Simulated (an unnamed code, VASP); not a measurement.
**Zr3Si in VASP and in the unnamed code**

The input INCAR:

```
PREC     = Accurate       # precision mode
ENCUT    = 520            # plane-wave cutoff, eV
EDIFF    = 1E-7           # SCF threshold, eV
ISMEAR   = 0              # smearing method
SIGMA    = 0.05           # smearing width, eV
LREAL    = F              # projectors in reciprocal space
LASPH    = T              # aspherical terms in the spheres
NELM     = 100            # most SCF steps
ALGO     = Normal         # electronic algorithm
ISIF     = 2              # what is computed and relaxed
LWAVE    = F              # write WAVECAR
LCHARG   = F              # write CHGCAR
GGA      = PS             # functional
NBANDS   = 28             # bands
```

Contents of KPOINTS:

```
Automatic mesh
0
Gamma
  8 8 8
```

Contents of POSCAR:

```
Zr3Si
1.0
    4.2572860831      0.0000000000      0.0000000000
    0.0000000000      4.2572860831      0.0000000000
    0.0000000000      0.0000000000      4.3424318048
Zr Si
3 1
Direct
    0.0000000000      0.5000000000      0.5000000000
    0.5000000000      0.5000000000      0.0000000000
    0.5000000000      0.0000000000      0.5000000000
    0.0000000000      0.0000000000      0.0000000000
```

Input for the unnamed code:

```yaml
crystal:
  lattice:
    - [4.2572860831, 0.0, 0.0]
    - [0.0, 4.2572860831, 0.0]
    - [0.0, 0.0, 4.3424318048]
  atoms:
    - { symbol: Zr, position: [0.0, 0.5, 0.5] }
    - { symbol: Zr, position: [0.5, 0.5, 0.0] }
    - { symbol: Zr, position: [0.5, 0.0, 0.5] }
    - { symbol: Si, position: [0.0, 0.0, 0.0] }
basis:
  ecutwfc: 420
  ecutrho_ratio: 4
kpoints:
  mp_grid: { grid: [8, 8, 8] }
hamiltonian:
  xc: pbesol
scf:
  occupations: { method: gaussian, width: 0.05 }
output:
  forces: true
  stress: true
  eigenvalues: true
```

Change from the starting cell: strain e3 = +0.02, atoms carried along.

Alike in both runs: task single point; functional PBEsol; k mesh 8 × 8 × 8; occupations gaussian, width 0.05 eV; no spin polarisation.

|  | VASP | unnamed code |
| --- | --- | --- |
| version | VASP 6.6.1 | unnamed code |
| potentials or method | VASP PAW PBE potentials, release 64 (Zr_sv, Si) | scalar-relativistic, plane waves, PAW |
| plane-wave cutoff (eV) | 520 | 420 |
| valence electrons in the cell | 40 | 40 |

|  | VASP | unnamed code | unnamed code less VASP |
| --- | --- | --- | --- |
| pressure (GPa) | -2.2 | -2.3 | -0.11 |
| traceless stress, the component that is largest in VASP (GPa) | -0.24 | -0.23 | +0.005 |

VASP's potentials were made for PBE, not for PBEsol.
